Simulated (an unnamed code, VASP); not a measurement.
## One calculation of TePb, two programs

```
Te Pb
1.0
     0.00000    3.22705    3.22705
     3.22705    0.00000    3.22705
     3.22705    3.22705    0.00000
Te Pb
1 1
Direct
  0.50000 0.50000 0.50000
  0.00000 0.00000 0.00000
```

Alike in both runs: task single point; functional PBEsol; k mesh 6 × 6 × 6; occupations gaussian, width 0.1 eV; no spin polarisation.

```csv
,VASP,unnamed code
version,VASP 6.6.1,unnamed code
potentials or method,"VASP PAW PBE potentials, release 64 (Te, Pb_d)","scalar-relativistic, plane waves, PAW"
plane-wave cutoff (eV),500,420
valence electrons in the cell,20,30
```

The unnamed code gave:

```
gap on the k mesh at the Fermi level (eV) : 0.66
least direct gap on the mesh (eV)         : 0.66
pressure (GPa)                            : -0.2
```

Problem. Estimate VASP's values.

Solution. gap on the k mesh at the Fermi level (eV): 0.66; least direct gap on the mesh (eV): 0.66; pressure (GPa): -0.3.

VASP's potentials were made for PBE, not for PBEsol, and the unnamed code warns of the same on its side. VASP's potentials hold 20 valence electrons a cell and the unnamed code's 30, so a difference there can come from the potentials and not from the codes.

Neither program's run includes spin-orbit coupling.

How long it took:

|  | VASP | unnamed code |
| --- | --- | --- |
| wall time | not given | 1.5 s |
| run on | 1 core | 2 threads |
| processor | Intel Xeon 8259CL | Arm Neoverse V1 |
| launch command | `mpirun -np 1 vasp_std > vasp.out` | `dft run input.yaml --threads 2 --pin off --max-ram 5120MiB --backend cpu --events-out ev --progress --plain --runs-dir out` |

Each run was timed once on a host shared with other jobs, which can slow it. A time includes anything else that the run computed. The unnamed code was a development build. These times show the scale of the cost.
